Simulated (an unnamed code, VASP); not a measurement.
## Two plane-wave programs on SiO2

```
Si O
1.0
     4.18650    0.00000    0.00000
     0.00000    4.18650    0.00000
     0.00000    0.00000    2.66840
Si O
2 4
Direct
  0.00000 0.00000 0.00000
  0.50000 0.50000 0.50000
  0.30590 0.30590 0.00000
  0.19410 0.80590 0.50000
  0.69410 0.69410 0.00000
  0.80590 0.19410 0.50000
```

Alike in both runs: task relaxation of cell and atoms; functional r2SCAN; dispersion rVV10; k mesh 6 × 6 × 8; occupations gaussian, width 0.02 eV; no spin polarisation.

```csv
,VASP,unnamed code
version,VASP 6.6.1,unnamed code
potentials or method,"VASP PAW PBE potentials, release 64 (Si, O)","scalar-relativistic, plane waves, PAW"
plane-wave cutoff (eV),600,500
valence electrons in the cell,32,32
```

VASP gave:

| Property | Result |
| --- | --- |
| gap on the k mesh at the Fermi level, each at its own relaxed structure (eV) | 6.55 |
| relaxed volume (Å³/atom) | 7.75 |
| relaxed length of the cell vector where the two differ most in proportion (Å) | 2.672 |

**Question.** What did the unnamed code give for the same quantities?

**Answer.** gap on the k mesh at the Fermi level, each at its own relaxed structure (eV): 6.57; relaxed volume (Å³/atom): 7.75; relaxed length of the cell vector where the two differ most in proportion (Å): 2.668.

VASP's potentials were made for PBE, not for r2SCAN.

How long it took:

- unnamed code: 11 s of wall time on 4 threads of an Intel Xeon Platinum 8488C (Sapphire Rapids), started by `dft run input.yaml --threads 4 --pin off --max-ram 10240MiB --backend cpu --events-out ev --progress --plain --runs-dir out`.

Each run was timed once on a shared host, so it is rough. The unnamed code's time covers its whole relaxation, of 6 steps. The unnamed code was a development build. These times show the scale of the cost.
